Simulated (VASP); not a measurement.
Wanted: the native input for a VASP 6.6.1 run.

```
Task                   : single point
Functional             : PBE
Potentials or basis    : VASP PAW PBE potentials, release 64 (Ta_pv, Cl, F)
Cutoff                 : 600 eV
k mesh                 : 3 × 3 × 3
Occupations            : gaussian, width 0.15 eV
Spin                   : no spin polarisation
Dipole correction      : no
Further INCAR settings : ALGO = Normal; EDIFF = 1e-06; NBANDS = 28
```

The structure of TaCl3F lies in POSCAR:

```
TaCl3F
1.0
    4.7770118581      0.0000000000      0.0000000000
    0.0000000000      4.7770118581      0.0000000000
    0.0000000000      0.0000000000      4.7101834628
Ta Cl F
1 3 1
Direct
    0.5000000000      0.5000000000      0.5006443527
    0.5000000000      0.5000000000      0.9980656376
    0.0000000000      0.5000000000      0.4892431597
    0.5000000000      0.0000000000      0.4892431597
    0.0000000000      0.0000000000      0.0088036903
```

The cell was generated, and may not be a known phase.

These files were run (other wordings do the same):

INCAR

```
SYSTEM = TaCl3F
PREC = Accurate ; ENCUT = 600
EDIFF = 1E-6 ; ISMEAR = 0
SIGMA = 0.15 ; LREAL = .False.
LASPH = .True. ; NELM = 120
ALGO = Normal ; ISIF = 2
LWAVE = .False. ; LCHARG = .False.
GGA = PE ; NBANDS = 28
GGA_COMPAT = .False.
```

KPOINTS

```
regular mesh
0
Gamma
  3 3 3
  0 0 0
```

Potentials or basis: VASP PAW PBE potentials, release 64 (Ta_pv, Cl, F).

Command:

```bash
$ cat potpaw_PBE.64/Ta_pv/POTCAR potpaw_PBE.64/Cl/POTCAR potpaw_PBE.64/F/POTCAR > POTCAR
$ mpirun -np 1 vasp_std > vasp.out
```

Results of the run:

```
Pressure               : -0.2 GPa
Largest force          : 0.070 eV/Å
Band gap on the k mesh : zero (an odd number of electrons rules out a gap without spin polarisation)
```

Caveat: the k points lie up to 0.44 Å⁻¹ apart, too coarse for converged energies and pressures of a metal; spin-orbit coupling is left out, which moves the levels of the heavy elements; an odd number of electrons without spin polarisation forces a metal; a magnetic or distorted state may lie lower.

Wall time 23 s on 1 thread of Intel Xeon 8481C (shared host), peak memory 0.25 GiB.
